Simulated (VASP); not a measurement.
Input of a VASP 6.6.1 run:

The input INCAR:

```
SYSTEM = GaSb
ALGO = Normal
EDIFF = 1E-7
EDIFFG = -0.02
ENCUT = 500
GGA = PS
GGA_COMPAT = .False.
IBRION = 2
ISIF = 3
ISMEAR = 0
LASPH = .True.
LCHARG = .False.
LREAL = .False.
LWAVE = .False.
NELM = 120
NELMIN = 4
NSW = 80
PREC = Accurate
PSTRESS = -20.0
SIGMA = 0.02
```

KPOINTS

```
k-points
0
Gamma
  6 6 6
  0 0 0
```

POSCAR

```
GaSb
1.0
    0.0000000000      3.0590000000      3.0590000000
    3.0590000000      0.0000000000      3.0590000000
    3.0590000000      3.0590000000      0.0000000000
Ga Sb
1 1
Direct
    0.0000000000      0.0000000000      0.0000000000
    0.2500000000      0.2500000000      0.2500000000
```

Potentials or basis: VASP PAW PBE potentials, release 64 (Ga_d, Sb).

Run with:

```console
$ cat potpaw_PBE.64/Ga_d/POTCAR potpaw_PBE.64/Sb/POTCAR > POTCAR
$ mpirun -np 1 vasp_std > vasp.out
```

Predict the space group after relaxing (to 0.1 Å).

F-43m (No. 216).

Estimate the relaxed volume.

29.90 Å³/atom.

Step by step:
| step | energy change (eV) | largest force (eV/Å) | pressure (GPa) | volume (Å³) |
| --- | --- | --- | --- | --- |
| 1 | 0.0000 | 0.0000 | 0.03 | 57.25 |
| 2 | 0.0231 | 0.0000 | -2.32 | 60.30 |
| 3 | 0.0164 | 0.0000 | -2.02 | 59.81 |

Caveat: the cell is relaxed towards a set pressure, so the run minimises the enthalpy, not the energy; the PAW data sets were made with another functional, which shifts forces and pressure a little. Zero-point motion and thermal expansion aren't in these numbers.

The PBEsol cell relaxation behind this (2 atoms in its input) needed 28 s of wall time on one MPI rank of Intel Xeon 8481C. The host was shared with other jobs, which can slow a run.
